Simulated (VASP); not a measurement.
# Ba (Fm-3m) in VASP: a series of runs, part 2 of 2

VASP 6.6.1.

**3. Single point, revPBE**

This run uses another cell than the first one, of 68.62 Å³/atom.

The input, INCAR:

```
ALGO = Normal ; EDIFF = 1E-6
ENCUT = 520 ; GGA = RE
ISIF = 2 ; ISMEAR = -1
LASPH = T ; LCHARG = T
LELF = T ; LREAL = F
LVHAR = T ; LWAVE = F
NBANDS = 11 ; NELM = 80
PREC = Accurate ; SIGMA = 0.05
```

The input, KPOINTS:

```
k-points
0
Gamma
  7 7 7
```

The input, POSCAR:

```
Ba
1.0
    0.0000000000      3.2494754470      3.2494754470
    3.2494754470      0.0000000000      3.2494754470
    3.2494754470      3.2494754470      0.0000000000
Ba
1
Direct
    0.0000000000      0.0000000000      0.0000000000
```

Potentials or basis: VASP PAW PBE potentials, release 64 (Ba_sv).

Command:

```
cat potpaw_PBE.64/Ba_sv/POTCAR > POTCAR
mpirun -np 1 vasp_std > vasp.out
```

It took 7 s on 1 thread of Intel Xeon 6975P-C (Granite Rapids), shared host; peak memory 0.2 GiB.

It converged, with:

```
Free energy            : -1.7087 eV
Pressure               : 0.0 GPa
Band gap on the k mesh : zero (bands 5 and 6 overlap by 0.01 eV)
```

Levels at points of the mesh, in eV from the Fermi level:
```csv
k point,band 3,band 4,band 5,band 6,band 7,band 8
"(0.00, 0.00, 0.00)",-14.09,-14.09,-2.73,1.70,1.70,1.70
```

Caveat: the PAW data sets were made with another functional, which shifts forces and pressure a little; spin-orbit coupling is left out, which moves the levels of the heavy elements.

**4. Single point, BLYP**

This run uses another cell than the first one, of 67.67 Å³/atom.

The input, INCAR:

```
SYSTEM = Ba
  AGGAC = 1.0
  AGGAX = 1.0
  ALDAC = 0.0
  ALDAX = 1.0
  ALGO = Normal
  EDIFF = 1E-6
  ENCUT = 520
  GGA = B5
  ISIF = 2
  ISMEAR = -1
  LASPH = .TRUE.
  LCHARG = .TRUE.
  LELF = .TRUE.
  LREAL = .FALSE.
  LVHAR = .TRUE.
  LWAVE = .FALSE.
  NBANDS = 11
  NELM = 60
  PREC = Accurate
  SIGMA = 0.05
```

The input, KPOINTS:

```
k-points
0
G
  7 7 7
  0 0 0
```

The input, POSCAR:

```
Ba
1.0
    0.0000000000      3.2342935452      3.2342935452
    3.2342935452      0.0000000000      3.2342935452
    3.2342935452      3.2342935452      0.0000000000
Ba
1
Direct
    0.0000000000      0.0000000000      0.0000000000
```

Potentials or basis: VASP PAW PBE potentials, release 64 (Ba_sv).

Command:

```
cat potpaw_PBE.64/Ba_sv/POTCAR > POTCAR
mpirun -np 1 vasp_std > vasp.out
```

OUTCAR:

```text
SYSTEM = Ba
   EDIFF = 1E-6
   ENCUT = 520
   GGA = B5
   ISIF = 2
   ISMEAR = -1
   LASPH = .TRUE.
   LREAL = .FALSE.
   NELM = 60
   PREC = Accurate

 ion  position               nearest neighbor table
   1  0.000  0.000  0.000-

  LATTYP: Found a face centered cubic cell.
 ALAT       =     6.4685870904

  Lattice vectors:

 A1 = (   0.0000000000,   3.2342935452,   3.2342935452)
 A2 = (   3.2342935452,   0.0000000000,   3.2342935452)
[... 452 lines left out ...]
      9       5.8937      0.00000
     10       6.3247      0.00000
     11       7.6413      0.00000

------------------------ aborting loop because EDIFF is reached ----------------------------------------

  FORCE on cell =-STRESS in cart. coord.  units (eV):
  Direction    XX          YY          ZZ          XY          YZ          ZX
  --------------------------------------------------------------------------------------
  -------------------------------------------------------------------------------------
  Total        0.0297269      0.0297269      0.0297269      0.0000000      0.0000000     -0.0000000
  in kB        0.7038696      0.7038696      0.7038696      0.0000000      0.0000000     -0.0000000
  external PRESSURE =       0.7038696 kB  Pullay stress =       0.0000000 kB

 VOLUME and BASIS-vectors are now :
 -----------------------------------------------------------------------------
  energy-cutoff  :      520.00
  volume of cell :       67.67
      direct lattice vectors                 reciprocal lattice vectors
     0.000000000  3.234293545  3.234293545    -0.154593265  0.154593265  0.154593265
     3.234293545  0.000000000  3.234293545     0.154593265 -0.154593265  0.154593265
     3.234293545  3.234293545  0.000000000     0.154593265  0.154593265 -0.154593265

 POSITION                                       TOTAL-FORCE (eV/Angst)
 -----------------------------------------------------------------------------------
      0.00000      0.00000      0.00000        -0.000000      0.000000     -0.000000
 -----------------------------------------------------------------------------------
    total drift:                               -0.000000      0.000000      0.000000

  FREE ENERGIE OF THE ION-ELECTRON SYSTEM (eV)
  ---------------------------------------------------
  free  energy   TOTEN  =        -1.2392333278 eV

  energy  without entropy=       -1.2267991439  energy(sigma->0) =       -1.23301624
```

It took 18 s on 1 thread of Intel Xeon 6975P-C (Granite Rapids), shared host; peak memory 0.2 GiB.

What came out:

```yaml
Free_energy: -1.2392 eV
Pressure: 0.1 GPa
Band_gap_on_the_k_mesh: zero (bands 5 and 6 overlap by 0.08 eV)
```

Caveat: the PAW data sets were made with another functional, which shifts forces and pressure a little; spin-orbit coupling is left out, which moves the levels of the heavy elements.

**5. Relaxation of cell and atoms, LDA**

This run uses another cell than the first one, of 67.56 Å³/atom.

The input, INCAR:

```
PREC = Accurate
ENCUT = 600
EDIFF = 1E-6
ISMEAR = -1
SIGMA = 0.05
LREAL = False
LASPH = True
NELM = 100
ALGO = Normal
ISIF = 3
LWAVE = False
LCHARG = False
GGA = CA
IBRION = 2
NSW = 80
EDIFFG = -0.01
```

The input, KPOINTS:

```
Automatic mesh
0
Gamma
  5 5 5
```

The input, POSCAR:

```
Ba
1.0
    0.0000000000      3.2326650028      3.2326650028
    3.2326650028      0.0000000000      3.2326650028
    3.2326650028      3.2326650028      0.0000000000
Ba
1
Direct
    0.0000000000      0.0000000000      0.0000000000
```

Potentials or basis: VASP PAW LDA potentials, release 64 (Ba_sv).

Command:

```
cat potpaw_LDA.64/Ba_sv/POTCAR > POTCAR
mpirun -np 1 vasp_std > vasp.out
```

Wall time 19 s (1 thread of Intel Xeon 6975P-C (Granite Rapids), shared host); peak memory 0.2 GiB.

Results (log left out):

```yaml
Free_energy: -2.2483 eV
Relaxed_volume: 54.59 Å³/atom
Relaxed_cell: a = 4.258 Å, b = 4.258 Å, c = 4.258 Å, α = 60.00°, β = 60.00°, γ = 60.00°
Space_group_after_relaxing_to_0.1_Å: Fm-3m (No. 225)
Energy_gained_by_relaxing: 74.9 meV/atom
Ionic_steps: 5
Pressure_after_relaxing: 0.0 GPa
Band_gap_on_the_k_mesh: zero (bands 5 and 6 overlap by 0.12 eV)
```

The path:
| step | energy change (eV) | largest force (eV/Å) | pressure (GPa) | volume (Å³) |
| --- | --- | --- | --- | --- |
| 1 | 0.0000 | 0.0000 | -1.54 | 67.56 |
| 2 | -0.0510 | 0.0000 | -1.03 | 61.40 |
| 3 | -0.0727 | 0.0000 | -0.35 | 56.50 |
| 4 | -0.0748 | 0.0000 | 0.04 | 54.35 |
| 5 | -0.0749 | 0.0000 | 0.00 | 54.59 |

Final structure:
```
Ba
1.0
     0.00000    3.01091    3.01091
     3.01091    0.00000    3.01091
     3.01091    3.01091    0.00000
Ba
1
Direct
  0.00000 0.00000 0.00000
```

Levels at points of the mesh, in eV from the Fermi level:
```tsv
k point	band 2	band 3	band 4	band 5	band 6	band 7	band 8	band 9
(0.00, 0.00, 0.00)	-13.41	-13.41	-13.41	-2.78	1.92	1.92	1.92	3.77
```

Caveat: the volume moved by over 15 % at a fixed basis, so the end points are rough; spin-orbit coupling is left out, which moves the levels of the heavy elements.

**6. Relaxation of cell and atoms, LDA**

This run uses another cell than the first one, of 67.56 Å³/atom.

The input, INCAR:

```
PREC     = Accurate       # precision mode
ENCUT    = 600            # plane-wave cutoff, eV
EDIFF    = 1E-6           # SCF threshold, eV
ISMEAR   = -1             # smearing method
SIGMA    = 0.05           # smearing width, eV
LREAL    = False          # projectors in reciprocal space
LASPH    = True           # aspherical terms in the spheres
NELM     = 80             # most SCF steps
ALGO     = Normal         # electronic algorithm
ISIF     = 3              # what is computed and relaxed
LWAVE    = False          # write WAVECAR
LCHARG   = False          # write CHGCAR
GGA      = CA             # functional
IBRION   = 2              # ionic algorithm
NSW      = 80             # ionic steps
EDIFFG   = -0.02          # ionic threshold
```

The input, KPOINTS:

```
Automatic mesh
0
Gamma
  7 7 7
```

POSCAR is that of step 5.

Potentials or basis: VASP PAW LDA potentials, release 64 (Ba_sv).

Command:

```
cat potpaw_LDA.64/Ba_sv/POTCAR > POTCAR
mpirun -np 1 vasp_std > vasp.out
```

Wall time 25 s (1 thread of Intel Xeon 6975P-C (Granite Rapids), shared host); peak memory 0.2 GiB.

Results (log left out):

* Free energy: -2.2349 eV
* Relaxed volume: 54.67 Å³/atom
* Relaxed cell: a = 4.260 Å, b = 4.260 Å, c = 4.260 Å, α = 60.00°, β = 60.00°, γ = 60.00°
* Space group after relaxing (to 0.1 Å): Fm-3m (No. 225)
* Energy gained by relaxing: 65.8 meV/atom
* Ionic steps: 4
* Pressure after relaxing: 0.0 GPa
* Band gap on the k mesh: zero (bands 5 and 6 overlap by 0.25 eV)

Step by step:
```
step  energy change (eV)  largest force (eV/Å)  pressure (GPa)  volume (Å³)
   1              0.0000                0.0000           -1.51        67.56
   2             -0.0460                0.0000           -0.90        61.53
   3             -0.0645                0.0000           -0.25        56.36
   4             -0.0658                0.0000           -0.02        54.67
```

Final structure:
```cif
data_structure
_symmetry_space_group_name_H-M 'P 1'
_symmetry_Int_Tables_number 1
_cell_length_a 4.2601
_cell_length_b 4.2601
_cell_length_c 4.2601
_cell_angle_alpha 60.000
_cell_angle_beta 60.000
_cell_angle_gamma 60.000
_cell_volume 54.67
loop_
_atom_site_label
_atom_site_type_symbol
_atom_site_fract_x
_atom_site_fract_y
_atom_site_fract_z
_atom_site_occupancy
Ba1 Ba 0.00000 0.00000 0.00000 1
```

Levels at points of the mesh, in eV from the Fermi level:
| k point | band 1 | band 2 | band 3 | band 4 | band 5 | band 6 | band 7 | band 8 | band 9 |
| --- | --- | --- | --- | --- | --- | --- | --- | --- | --- |
| (0.00, 0.00, 0.00) | -28.57 | -13.43 | -13.43 | -13.43 | -2.80 | 1.90 | 1.90 | 1.90 | 3.74 |

Caveat: the volume moved by over 15 % at a fixed basis, so the end points are rough; spin-orbit coupling is left out, which moves the levels of the heavy elements.

**7. Overview**

```tsv
task	level	potentials or basis	cell	k mesh	cutoff (eV)	gap on the mesh (eV)	pressure (GPa)	relaxed volume (Å³/atom)
single point	RPBE	VASP PAW PBE potentials, release 64 (Ba_sv)	a = 4.624 Å, angles 60.0°, 1 atom	7 × 7 × 7	520	-	0.0	-
single point	revPBE	VASP PAW PBE potentials, release 64 (Ba_sv)	a = 4.595 Å, angles 60.0°, 1 atom	7 × 7 × 7	520	none	0.0	-
single point	BLYP	VASP PAW PBE potentials, release 64 (Ba_sv)	a = 4.574 Å, angles 60.0°, 1 atom	7 × 7 × 7	520	none	0.1	-
relaxation of cell and atoms	LDA	VASP PAW LDA potentials, release 64 (Ba_sv)	relaxed from a = 4.572 Å, angles 60.0°, 1 atom	5 × 5 × 5	600	none	0.0	54.59
relaxation of cell and atoms	LDA	VASP PAW LDA potentials, release 64 (Ba_sv)	relaxed from a = 4.572 Å, angles 60.0°, 1 atom	7 × 7 × 7	600	none	0.0	54.67
```

Alike in all rows: no spin polarisation; smearing fermi-dirac 0.05 eV.

Caveats: spin-orbit coupling is left out, which moves the levels of the heavy elements; the PAW data sets were made with another functional, which shifts forces and pressure a little (at least some runs); the volume moved by over 15 % at a fixed basis, so the end points are rough (at least some runs).

Absolute energies hang on the potentials; compare differences alone.
